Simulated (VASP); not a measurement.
Crystal: CaGe4N.

```
Ca Ge N
1.0
     5.23605    0.00000    0.00000
    -2.61802    4.53455    0.00000
     0.00000    0.00000    4.91026
Ca Ge N
1 4 1
Direct
  0.00000 0.00000 0.00000
  0.33333 0.66667 0.00000
  0.66667 0.33333 0.00000
  0.33333 0.66667 0.50000
  0.66667 0.33333 0.50000
  0.00000 0.00000 0.50000
```

The cell was generated, and may not be a known phase.

* Program: VASP 6.6.1
* Task: relaxation of cell and atoms
* Functional: PBE
* Potentials or basis: VASP PAW PBE potentials, release 64 (Ca_sv, Ge_d, N)
* Cutoff: 600 eV
* k mesh: 6 × 6 × 4
* Occupations: gaussian, width 0.1 eV
* Spin: no spin polarisation

At the start: pressure 1.0 GPa; volume 19.43 Å³/atom.

Question: Where does the relaxation end?

Answer: Over 6 steps the energy falls by 58.7 meV/atom and the volume is 18.89 Å³/atom (-2.8 %); space group P6/mmm (No. 191, to 0.1 Å) before and after.

The path:
```tsv
step	energy change (eV)	largest force (eV/Å)	pressure (GPa)	volume (Å³)
1	0.0000	0.0000	0.97	116.58
2	-0.3077	0.0000	-2.62	118.22
3	-0.3163	0.0000	-2.33	118.00
4	-0.3514	0.0000	-0.14	113.50
5	-0.3514	0.0000	-0.16	113.52
6	-0.3520	0.0000	0.03	113.33
```

Final structure:
```xyz
6
Lattice="5.0370 0.0000 0.0000 -2.5185 4.3622 0.0000 0.0000 0.0000 5.1580" Properties=species:S:1:pos:R:3 pbc="T T T"
Ca    5.0370    0.0000    0.0000
Ge    0.0000    2.9081    5.1580
Ge    2.5185    1.4541    0.0000
Ge    0.0000    2.9081    2.5790
Ge    2.5185    1.4541    2.5790
N     5.0370    0.0000    2.5790
```

Caveat: an odd number of electrons without spin polarisation forces a metal; a magnetic or distorted state may lie lower.

The PBE cell relaxation behind this (6 atoms in its input) took 66 min on one MPI rank of virtual AMD Turin. The command was `mpirun -np 1 vasp_std > vasp.out`. The host was shared with other jobs, which can slow a run.
